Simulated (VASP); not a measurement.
Set up this calculation in VASP 6.6.1, as the native input.

```
Task                   : relaxation of cell and atoms
Functional             : PBE
Potentials or basis    : VASP PAW PBE potentials, release 64 (Cd, O)
Cutoff                 : 600 eV
k mesh                 : 22 × 22 × 22
Occupations            : fermi-dirac, width 0.15 eV
Spin                   : no spin polarisation
Dipole correction      : no
Further INCAR settings : ALGO = Normal; EDIFF = 1e-07; IBRION = 2; EDIFFG = -0.001; NSW = 80; ISIF = 3
```

The structure of CdO lies in POSCAR:

```
CdO
1.0
    0.0000000000      2.3838323667      2.3838323667
    2.3838323667      0.0000000000      2.3838323667
    2.3838323667      2.3838323667      0.0000000000
Cd O
1 1
Direct
    0.0000000000      0.0000000000      0.0000000000
    0.5000000000      0.5000000000      0.5000000000
```

These files were run (other wordings do the same):

INCAR

```
  ALGO = Normal
  EDIFF = 1E-7
  EDIFFG = -0.001
  ENCUT = 600
  GGA = PE
  GGA_COMPAT = False
  IBRION = 2
  ISIF = 3
  ISMEAR = -1
  LASPH = True
  LCHARG = False
  LREAL = False
  LWAVE = False
  NELM = 120
  NELMIN = 4
  NSW = 80
  PREC = Accurate
  SIGMA = 0.15
```

KPOINTS

```
k-points
0
Gamma
  22 22 22
```

Potentials or basis: VASP PAW PBE potentials, release 64 (Cd, O).

The run is started by

```bash
$ cat potpaw_PBE.64/Cd/POTCAR potpaw_PBE.64/O/POTCAR > POTCAR
$ mpirun -np 1 vasp_std > vasp.out
```

It gave:

```
Relaxed volume                        : 13.66 Å³/atom
Relaxed cell                          : a = 3.381 Å, b = 3.381 Å, c = 3.381 Å, α = 60.00°, β = 60.00°, γ = 60.00°
Space group after relaxing (to 0.1 Å) : Fm-3m (No. 225)
Energy gained by relaxing             : 0.4 meV/atom
Ionic steps                           : 3
Pressure after relaxing               : 0.0 GPa
Band gap on the k mesh                : zero (bands 9 and 10 overlap by 0.52 eV)
```

Caveat: semilocal functionals underestimate gaps, and a narrow one can read as zero.

Wall time 5.3 min on 1 thread of Oxide Virtual Turin-like Processor, on a shared host, peak memory 0.25 GiB.
